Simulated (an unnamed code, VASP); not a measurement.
# Two plane-wave programs on NaB4

```
Na B
1.0
     2.97825   -3.23491    0.00000
     2.97825    3.23491    0.00000
     0.00000    0.00000    3.28759
Na B
1 4
Cartesian
  0.0000 0.0000 1.6438
  2.9782 1.1691 1.6438
  2.9782 -1.1691 1.6438
  2.9782 0.0000 0.9457
  2.9782 0.0000 2.3418
```

Alike in both runs: task relaxation of cell and atoms; functional PBE; k mesh 4 × 4 × 5; occupations gaussian, width 0.2 eV; no spin polarisation.

|  | VASP | unnamed code |
| --- | --- | --- |
| version | VASP 6.6.1 | unnamed code |
| potentials or method | VASP PAW PBE potentials, release 64 (Na_pv, B) | scalar-relativistic, plane waves, PAW |
| plane-wave cutoff (eV) | 500 | 420 |
| valence electrons in the cell | 19 | 21 |

The unnamed code gave:

| Item | Value |
| --- | --- |
| gap on the k mesh at the Fermi level, each at its own relaxed structure (eV) | none |
| relaxed volume (Å³/atom) | 11.69 |
| relaxed length of the cell vector where the two differ most in proportion (Å) | 3.188 |

**Question.** Estimate VASP's values.

**Answer.** gap on the k mesh at the Fermi level, each at its own relaxed structure (eV): none; relaxed volume (Å³/atom): 11.70; relaxed length of the cell vector where the two differ most in proportion (Å): 3.185.

A gap of «none» marks a metal or a gap that the smearing closes. VASP's potentials hold 19 valence electrons a cell and the unnamed code's 21, so a difference there can come from the potentials and not from the codes.

The k mesh is coarse, so the values compare programs but aren't converged.

How long it took:

- unnamed code: 21 s of wall time on 1 thread of an Arm Neoverse V1, started by `dft run input.yaml --threads 1 --pin off --max-ram 2560MiB --backend cpu --events-out ev --progress --plain --runs-dir out`.

Each run was timed once on a shared host, so it is rough. The unnamed code's time covers its whole relaxation, of 13 steps. The unnamed code was a development build. These times show the scale of the cost.
